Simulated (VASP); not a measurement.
The system is HfN.

```
Hf N
1.0
     0.00000    2.45773    2.45773
     2.82639    0.00000    2.45773
     2.82639    2.45773    0.00000
Hf N
1 1
Direct
  0.00000 0.00000 0.00000
  0.75000 0.75000 0.75000
```

This cell differs from its parent crystal: strain +0.1500 x Voigt [1, 0, 0, 0, 0, 0].

Base run:

```yaml
Program: VASP 6.6.1
Functional: PBE
Potentials_or_basis: VASP PAW PBE potentials, release 64 (Hf_pv, N)
Cutoff: 520 eV
k_mesh: 22 × 22 × 22
Occupations: gaussian, width 0.15 eV
Spin: no spin polarisation
```

Its results: band gap on the k mesh zero (an odd number of electrons rules out a gap without spin polarisation); pressure -21.3 GPa.

Problem. The run is repeated on the same cell with these changes: functional from PBE to LDA; potentials or basis from VASP PAW PBE potentials, release 64 (Hf_pv, N) to VASP PAW LDA potentials, release 64 (Hf_pv, N). What comes out?

Solution. Band gap on the k mesh zero (an odd number of electrons rules out a gap without spin polarisation); pressure -28.7 GPa.

Caveats: spin-orbit coupling is left out, which moves the levels of the heavy elements; an odd number of electrons without spin polarisation forces a metal; a magnetic or distorted state may lie lower; the stress differs along the axes, from -35 to -14 GPa (at least some runs); the stress differs along the axes, from -43 to -22 GPa (at least some runs).

Wall time of the runs with 2 atoms in the input: LDA single point, 6.3 min; PBE single point, 9.7 min. They ran on one MPI rank of virtual AMD Turin. Launch command: `mpirun -np 1 vasp_std > vasp.out`. The times give a sense of scale, and aren't a controlled comparison. The hosts were shared with other jobs.
